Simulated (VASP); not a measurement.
# WS2 in VASP: single point with PBEsol+D4

Aim: the single point of WS2 with PBEsol+D4.

Program: VASP 6.6.1. These are calculated values, not measurements. Logs are shortened: lines on timing, memory, paths and dates and some standing lists are left out, and cuts for length are marked.

### 1 The cell of the first run

The cell holds a slab with vacuum, 3 atoms: a = 3.202 Å, b = 3.202 Å, c = 25.940 Å, α = 90.00°, β = 90.00°, γ = 120.00°.

### 2 Single point, PBEsol+D4

Input file INCAR:

```
SYSTEM = WS2
ALGO = Normal
DIPOL = 0.5 0.5 0.360
EDIFF = 1E-6
ENCUT = 400
GGA = PS
GGA_COMPAT = .False.
IDIPOL = 3
ISIF = 2
ISMEAR = 0
IVDW = 13
LASPH = .True.
LCHARG = .True.
LDIPOL = .True.
LELF = .True.
LREAL = .False.
LVACPOTAV = .True.
LVHAR = .True.
LWAVE = .False.
NBANDS = 20
NELM = 120
NELMDL = -8
PREC = Accurate
SIGMA = 0.04
```

Input file KPOINTS:

```
k-points
0
Gamma
  12 12 1
  0 0 0
```

Input file POSCAR:

```
WS2
1.0
    3.2016172111      0.0000000000      0.0000000000
   -1.6008086055      2.7726818380      0.0000000000
    0.0000000000      0.0000000000     25.9400000000
S W
2 1
Direct
    0.6666666667      0.3333333333      0.3001043011
    0.6666666667      0.3333333333      0.4191228126
    0.3333333333      0.6666666667      0.3596693351
```

Potentials or basis: VASP PAW PBE potentials, release 64 (S, W_sv).

The run is started by

```
$ cat potpaw_PBE.64/S/POTCAR potpaw_PBE.64/W_sv/POTCAR > POTCAR
$ mpirun -np 1 vasp_std > vasp.out
```

OUTCAR:

```text
SYSTEM = WS2
   EDIFF = 1E-6
   ENCUT = 400
   GGA = PS
   ISIF = 2
   ISMEAR = 0
   IVDW = 13
   LASPH = .True.
   LREAL = .False.
   NELM = 120
   NELMDL = -8
   PREC = Accurate

 ion  position               nearest neighbor table
   1  0.667  0.333  0.300-   3 2.41   3 2.41   3 2.41
   2  0.667  0.333  0.419-   3 2.41   3 2.41   3 2.41
   3  0.333  0.667  0.360-   2 2.41   2 2.41   2 2.41   1 2.41   1 2.41   1 2.41

  LATTYP: Found a hexagonal cell.
 ALAT       =     3.2016172111
 C/A-ratio  =     8.1021553451

  Lattice vectors:

 A1 = (   3.2016172111,   0.0000000000,   0.0000000000)
 A2 = (  -1.6008086055,   2.7726818380,   0.0000000000)
 A3 = (   0.0000000000,   0.0000000000,  25.9400000000)

Analysis of symmetry for initial positions (statically):
=====================================================================
 Subroutine PRICEL returns:
 Original cell was already a primitive cell.

 Routine SETGRP: Setting up the symmetry group for a
 hexagonal supercell.

 Subroutine GETGRP returns: Found  6 space group operations
 (whereof  6 operations were pure point group operations)
 out of a pool of 24 trial point group operations.

The static configuration has the point symmetry C_3v.

Analysis of symmetry for dynamics (positions and initial velocities):
=====================================================================
 Subroutine PRICEL returns:
 Original cell was already a primitive cell.

 Routine SETGRP: Setting up the symmetry group for a
 hexagonal supercell.

 Subroutine GETGRP returns: Found  6 space group operations
 (whereof  6 operations were pure point group operations)
 out of a pool of 24 trial point group operations.

The dynamic configuration has the point symmetry C_3v.

 Subroutine INISYM returns: Found  6 space group operations
 (whereof  6 operations are pure point group operations),
 and found     1 'primitive' translations

----------------------------------------------------------------------------------------

                                     Primitive cell

  volume of cell :     230.2711

  direct lattice vectors                    reciprocal lattice vectors
     3.201617211  0.000000000  0.000000000     0.312342149  0.180330824  0.000000000
    -1.600808605  2.772681838  0.000000000     0.000000000  0.360661648  0.000000000
     0.000000000  0.000000000 25.940000000     0.000000000  0.000000000  0.038550501

  length of vectors
     3.201617211  3.201617211 25.940000000     0.360661648  0.360661648  0.038550501

  position of ions in fractional coordinates (direct lattice)
     0.666666667  0.333333333  0.300104301
     0.666666667  0.333333333  0.419122813
     0.333333333  0.666666667  0.359669335

  ion indices of the primitive-cell ions
   primitive index   ion index
                 1           1
                 2           2
                 3           3

----------------------------------------------------------------------------------------

 KPOINTS: k-points

Automatic generation of k-mesh.
 Grid dimensions read from file:
 generate k-points for:   12   12    1

 Generating k-lattice:

  Cartesian coordinates                     Fractional coordinates (reciprocal lattice)
     0.026028512  0.015027569  0.000000000     0.083333333  0.000000000  0.000000000
     0.000000000  0.030055137  0.000000000     0.000000000  0.083333333  0.000000000
     0.000000000  0.000000000  0.038550501     0.000000000  0.000000000  1.000000000

  Length of vectors
     0.030055137  0.030055137  0.038550501

  Shift w.r.t. Gamma in fractional coordinates (k-lattice)
     0.000000000  0.000000000  0.000000000

 Subroutine IBZKPT returns following result:
 ===========================================

 Found     19 irreducible k-points:

 Following reciprocal coordinates:
            Coordinates               Weight
  0.000000  0.000000  0.000000      1.000000
  0.083333 -0.000000  0.000000      6.000000
  0.166667 -0.000000  0.000000      6.000000
  0.250000 -0.000000  0.000000      6.000000
  0.333333 -0.000000  0.000000      6.000000
  0.416667 -0.000000  0.000000      6.000000
[... 11 lines left out ...]
  0.333333  0.250000  0.000000     12.000000
  0.333333  0.333333  0.000000      2.000000
   k-points           NKPTS =     19   k-points in BZ     NKDIM =     19   number of bands    NBANDS=     20
   number of dos      NEDOS =    301   number of ions     NIONS =      3
   total plane-waves  NPLWV = 103680
   dimension x,y,z NGX =    24 NGY =   24 NGZ =  180
   dimension x,y,z NGXF=    48 NGYF=   48 NGZF=  360
   ions per type =               2   1
   NGX,Y,Z   is equivalent  to a cutoff of  12.46, 12.46, 11.54 a.u.
   NGXF,Y,Z  is equivalent  to a cutoff of  24.92, 24.92, 23.07 a.u.
 SYSTEM =  WS2
   PREC   = accura    normal or accurate (medium, high low for compatibility)
   ISTART =      0    job   : 0-new  1-cont  2-samecut
   ICHARG =      2    charge: 1-file 2-atom 10-const
   ISPIN  =      1    spin polarized calculation?
   LNONCOLLINEAR =      F non collinear calculations
   LSORBIT =      F    spin-orbit coupling
   LASPH  =      T    aspherical Exc in radial PAW
   ENCUT  =  400.0 eV  29.40 Ry    5.42 a.u.   5.22  5.22 42.30*2*pi/ulx,y,z
   NELM   =    120;   NELMIN=  2; NELMDL= -8     # of ELM steps
   EDIFF  = 0.1E-05   stopping-criterion for ELM
   LREAL  =      F    real-space projection
   EDIFFG = 0.1E-04   stopping-criterion for IOM
   NSW    =      0    number of steps for IOM
   IBRION =     -1    ionic relax: 0-MD 1-quasi-New 2-CG
   NFREE  =      0    steps in history (QN), initial steepest desc. (CG)
   ISIF   =      2    stress and relaxation
   ISYM   =      2    0-nonsym 1-usesym 2-fastsym
   POTIM  = 0.5000    time-step for ionic-motion
   TEBEG  =    0.0;   TEEND  =   0.0 temperature during run
   PSTRESS=    0.0 pullay stress
   NELECT =      26.0000    total number of electrons
   NUPDOWN=      -1.0000    fix difference up-down
   EMIN   =  10.00;   EMAX   =-10.00  energy-range for DOS
   EFERMI =   0.00;   METHOD = LEGACY
   ISMEAR =     0;   SIGMA  =   0.04  broadening in eV -4-tet -1-fermi 0-gaus
   EFERMI_NEDOS =   21; number of points for ismear=-14 and -15
   IALGO  =     38    algorithm
   IMIX   =      4    mixing-type and parameters
     AMIX     =   0.40;   BMIX     =  1.00
     AMIX_MAG =   1.60;   BMIX_MAG =  1.00
  volume/ion in A,a.u.               =      76.76       517.98
  Fermi-wavevector in a.u.,A,eV,Ry     =   0.791260  1.495265  8.518514  0.626093
  Thomas-Fermi vector in A             =   1.896765
   LORBIT       =      0    0 simple, 1 ext, 2 COOP (PROOUT), +10 PAW based schemes
   GGA     = PS    functional components
   LHFCALC =     F    Hartree Fock is set to
   AEXX    =    0.0000 exact exchange contribution
   IVDW    =    13    specifies the selected vdW correction
   LEPSILON=     F    determine dielectric tensor
   LRPA    =     F    only Hartree local field effects (RPA)
 non-spin polarized calculation
 Gauss-broadening in eV      SIGMA  =   0.04
  energy-cutoff  :      400.00
  volume of cell :      230.27
 maximum number of plane-waves:      4216
 NGX is ok and might be reduce to    24
   NGX = 11   NGY = 11   NGZ = 85

 dipolmoment           0.000000      0.000000     -0.000010 electrons x Angstroem

 number of electron      25.9999999 magnetization

 dipolmoment           0.000000      0.000000      0.000089 electrons x Angstroem

 Free energy of the ion-electron system (eV)
  ---------------------------------------------------
  ext. energy  EPLUGINS =         0.00000000
  ---------------------------------------------------
  free energy    TOTEN  =       -25.21818911 eV

  energy without entropy =      -25.21818911  energy(sigma->0) =      -25.21818911

 E-fermi :  -2.4234     XC(G=0):  -2.9763

 val. band max:       -2.7804410319   @ k =   0.0000   0.0000   0.0000
 cond. band min:      -1.2141009832   @ k =   0.3333   0.3333   0.0000
 fundamental gap:      1.5663400487
 Fermi energy:        -2.4233945378

 k-point     1 :       0.0000    0.0000    0.0000
  band No.  band energies     occupation
      1     -76.8489      2.00000
      2     -41.0842      2.00000
      3     -40.9539      2.00000
      4     -40.9539      2.00000
      5     -17.6238      2.00000
      6     -15.8929      2.00000
[... 12 lines left out ...]
     19       2.6236      0.00000
     20       2.7234      0.00000

 k-point     2 :       0.0833   -0.0000    0.0000
  band No.  band energies     occupation
      1     -76.8479      2.00000
      2     -41.0803      2.00000
      3     -40.9757      2.00000
      4     -40.9589      2.00000
      5     -17.5103      2.00000
      6     -15.8540      2.00000
[... 12 lines left out ...]
     19       2.7590      0.00000
     20       2.9736      0.00000

 k-point     3 :       0.1667   -0.0000    0.0000
  band No.  band energies     occupation
      1     -76.8450      2.00000
      2     -41.0696      2.00000
      3     -41.0349      2.00000
      4     -40.9728      2.00000
      5     -17.1873      2.00000
      6     -15.7438      2.00000
[... 12 lines left out ...]
     19       3.1525      0.00000
     20       3.5371      0.00000

 k-point     4 :       0.2500   -0.0000    0.0000
  band No.  band energies     occupation
      1     -76.8411      2.00000
      2     -41.1147      2.00000
      3     -41.0549      2.00000
      4     -40.9916      2.00000
      5     -16.7086      2.00000
      6     -15.5822      2.00000
[... 314 lines left out ...]
 k-point    18 :       0.3333    0.2500    0.0000
  band No.  band energies     occupation
      1     -76.8319      2.00000
      2     -41.2168      2.00000
      3     -41.1208      2.00000
      4     -41.0201      2.00000
      5     -15.3149      2.00000
      6     -15.0913      2.00000
[... 12 lines left out ...]
     19       4.8630      0.00000
     20       6.2655      0.00000

 k-point    19 :       0.3333    0.3333    0.0000
  band No.  band energies     occupation
      1     -76.8314      2.00000
      2     -41.1924      2.00000
      3     -41.1585      2.00000
      4     -41.0181      2.00000
      5     -15.2248      2.00000
      6     -15.0522      2.00000
[... 12 lines left out ...]
     19       4.1396      0.00000
     20       6.4710      0.00000

------------------------ aborting loop because EDIFF is reached ----------------------------------------

  DFT-D4 for vdW energy calculation

  Edisp (eV):   -0.50392

  FORCE on cell =-STRESS in cart. coord.  units (eV):
  Direction    XX          YY          ZZ          XY          YZ          ZX
  --------------------------------------------------------------------------------------
  -------------------------------------------------------------------------------------
  Total      -2.10831    -2.10831     0.11390    -0.00000     0.00000    -0.00000
  in kB     -14.66916   -14.66916     0.79247    -0.00000     0.00000    -0.00000
  external pressure =       -9.52 kB  Pullay stress =        0.00 kB

 VOLUME and BASIS-vectors are now :
 -----------------------------------------------------------------------------
  energy-cutoff  :      400.00
  volume of cell :      230.27
      direct lattice vectors                 reciprocal lattice vectors
     3.201617211  0.000000000  0.000000000     0.312342149  0.180330824  0.000000000
    -1.600808605  2.772681838  0.000000000     0.000000000  0.360661648  0.000000000
     0.000000000  0.000000000 25.940000000     0.000000000  0.000000000  0.038550501

 POSITION                                       TOTAL-FORCE (eV/Angst)
 -----------------------------------------------------------------------------------
      1.60081      0.92423      7.78471        -0.000000      0.000000     -0.019617
      1.60081      0.92423     10.87205        -0.000000      0.000000      0.066659
     -0.00000      1.84845      9.32982         0.000000     -0.000000     -0.047042
 -----------------------------------------------------------------------------------
    total drift:                               -0.000000      0.000000     -0.000106

  FREE ENERGIE OF THE ION-ELECTRON SYSTEM (eV)
  ---------------------------------------------------
  free  energy   TOTEN  =       -25.7221072138 eV

  energy  without entropy=      -25.7221072138  energy(sigma->0) =      -25.72210721

 vacuum level on the upper side and lower side of the slab         2.896         2.895
```

Run time: 49 s. Hardware: 1 thread of Intel Xeon 6975P-C (Granite Rapids), shared host; peak memory 0.32 GiB.

What came out:

```yaml
Free_energy: -25.7221 eV
Largest_force: 0.067 eV/Å
Band_gap_on_the_k_mesh: 1.57 eV (least direct gap 1.69 eV)
Dispersion_energy_per_atom: -0.168 eV
```

Forces on the atoms (eV/Å):
```
S    0.000  0.000 -0.020
S    0.000  0.000  0.067
W    0.000  0.000 -0.047
```

Caveat: the PAW data sets were made with another functional, which shifts forces and pressure a little; spin-orbit coupling is left out, which moves the levels of the heavy elements.
